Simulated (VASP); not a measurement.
Set up this calculation in VASP 6.6.1, as the native input.

- Task: single point
- Functional: PBE
- Potentials or basis: VASP PAW PBE potentials, release 64 (Sc_sv, Ga_d, S)
- Cutoff: 520 eV
- k mesh: 6 × 6 × 2
- Occupations: gaussian, width 0.1 eV
- Spin: collinear spin
- Starting moments: [1.0, 1.0, 0.0, 0.0, 0.0, 0.0, 0.0] μB
- Dipole correction: no
- Further INCAR settings: ALGO = Normal; EDIFF = 1e-06; NBANDS = 53

The structure of Sc2Ga4S lies in POSCAR:

```
Sc2Ga4S
1.0
    4.1171468445      0.0000000000      0.0000000000
   -2.0585734223      3.5655537584      0.0000000000
    0.0000000000      0.0000000000      9.4359456307
Sc Ga S
2 4 1
Direct
    0.3333333333      0.6666666667      0.1391852455
    0.6666666667      0.3333333333      0.8608147545
    0.0000000000      0.0000000000      0.6327130734
    0.3333333333      0.6666666667      0.6996447103
    0.0000000000      0.0000000000      0.3672869266
    0.6666666667      0.3333333333      0.3003552897
    0.0000000000      0.0000000000      0.0000000000
```

These files were run (other wordings do the same):

INCAR

```
SYSTEM = Sc2Ga4S
ALGO = Normal ; EDIFF = 1E-6
ENCUT = 520 ; GGA = PE
ISIF = 2 ; ISMEAR = 0
ISPIN = 2 ; LASPH = .TRUE.
LCHARG = .FALSE. ; LMAXMIX = 4
LORBIT = 11 ; LREAL = .FALSE.
LWAVE = .FALSE. ; MAGMOM = 1 1 0 0 0 0 0
NBANDS = 53 ; NELM = 150
PREC = Accurate ; SIGMA = 0.1
```

KPOINTS

```
k-points
0
G
  6 6 2
  0 0 0
```

Potentials or basis: VASP PAW PBE potentials, release 64 (Sc_sv, Ga_d, S).

The run is started by

```sh
$ cat potpaw_PBE.64/Sc_sv/POTCAR potpaw_PBE.64/Ga_d/POTCAR potpaw_PBE.64/S/POTCAR > POTCAR
$ mpirun -np 1 vasp_std > vasp.out
```

Results of the run:

```
Pressure                                              : 0.4 GPa
Largest force                                         : 0.162 eV/Å
Band gap on the k mesh                                : zero (filled and empty bands overlap)
Net moment                                            : 0.00 μB per cell
Valence electrons inside the program's atomic spheres : Sc 9.36; Ga 11.71, 11.77 (each value once); S 3.72
```

It took 3.3 min on 1 thread of Intel(R) Xeon(R) Platinum 8488C (Sapphire Rapids), on a shared host, peak memory 0.39 GiB.
